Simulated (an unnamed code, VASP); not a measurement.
## ZnSnN2: VASP beside the unnamed code

```
Zn Sn N
1.0
     1.60744    0.92806    5.11428
    -1.60744    0.92806    5.11428
     0.00000   -1.85611    5.11428
Zn Sn N
1 1 2
Direct
  0.00000 0.00000 0.00000
  0.50000 0.50000 0.50000
  0.24626 0.24626 0.24626
  0.75374 0.75374 0.75374
```

Change from the starting cell: epitaxial_xy strain +1.5%.

Alike in both runs: task single point; functional PBE; k mesh 10 × 10 × 10; occupations fermi-dirac, width 0.02 eV; no spin polarisation.

|  | VASP | unnamed code |
| --- | --- | --- |
| version | VASP 6.6.1 | unnamed code |
| potentials or method | VASP PAW PBE potentials, release 64 (Zn, Sn_d, N) | plane waves, PAW |
| plane-wave cutoff (eV) | 520 | 420 |
| valence electrons in the cell | 36 | 36 |

VASP gave:

| Quantity | Value |
| --- | --- |
| pressure (GPa) | 2.4 |
| traceless stress, the component that is largest in VASP (GPa) | 3.93 |
| rms of the force components (eV/Å) | 0.072 |

Task: Which values does the unnamed code return?

Result: Pressure (GPa): 2.0; traceless stress, the component that is largest in VASP (GPa): 3.92; rms of the force components (eV/Å): 0.073.

Atom by atom the forces differ by 0.001 eV/Å (rms over components). With one functional, cell and mesh, what is left measures potentials, basis and numerics.

Run times:

|  | VASP | unnamed code |
| --- | --- | --- |
| wall time | not given | 14 s |
| run on | 1 core | 2 threads |
| processor | Intel Xeon Platinum 8259CL (Skylake/Cascade Lake) | not recorded |
| launch command | `mpirun -np 1 vasp_std > vasp.out` | `dft run input.yaml --threads 2 --pin off --max-ram 2211MiB --backend cpu --events-out ev --progress --plain --runs-dir out` |

Each run was timed once on a host shared with other jobs, which can slow it. A time includes anything else that the run computed. The unnamed code was a development build. These times show the scale of the cost.
